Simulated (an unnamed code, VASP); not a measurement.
**Mg3Si2N: VASP beside the unnamed code**

```
Mg Si N
1.0
     5.07356    0.00000    0.00000
    -2.53678    4.39383    0.00000
     0.00000    0.00000    4.22780
Mg Si N
3 2 1
Direct
  0.50000 0.00000 0.50000
  0.00000 0.50000 0.50000
  0.50000 0.50000 0.50000
  0.33333 0.66667 0.00000
  0.66667 0.33333 0.00000
  0.00000 0.00000 0.00000
```

Change from the starting cell: species swapped into the HoCo3Cu2 type (P6/mmm, No. 191).

Alike in both runs: task relaxation of cell and atoms; functional PBE; k mesh 6 × 6 × 4; occupations gaussian, width 0.1 eV; no spin polarisation.

```csv
,VASP,unnamed code
version,VASP 6.6.1,unnamed code
potentials or method,"VASP PAW PBE potentials, release 64 (Mg, Si, N), cutoff 600 eV","scalar-relativistic, plane waves, PAW"
valence electrons in the cell,19,43
```

The unnamed code gave:

```
gap on the k mesh at the Fermi level, each at its own relaxed structure (eV) : none
relaxed volume (Å³/atom)                                                     : 19.01
relaxed cell length with the largest relative difference (Å)                 : 5.483
```

Estimate VASP's values.

gap on the k mesh at the Fermi level, each at its own relaxed structure (eV): none; relaxed volume (Å³/atom): 18.96; relaxed cell length with the largest relative difference (Å): 5.473.

A gap of «none» marks a metal or a gap that the smearing closes. VASP's potentials hold 19 valence electrons a cell and the unnamed code's 43, so a difference there can come from the potentials and not from the codes.

The k mesh is coarse, so the values compare programs but aren't converged. Noted on VASP's run: the volume moved by over 15 %.

How long it took:

- unnamed code: 55 s of wall time on 1 thread of an Intel Xeon at 2.5 GHz (Skylake/Cascade Lake), started by `dft run input.yaml --threads 1 --pin off --max-ram 2560MiB --backend cpu --events-out ev --progress --plain --runs-dir out`.

Each run was timed once on a shared host, so it is rough. The unnamed code's time covers its whole relaxation, of 7 steps. The unnamed code was a development build.
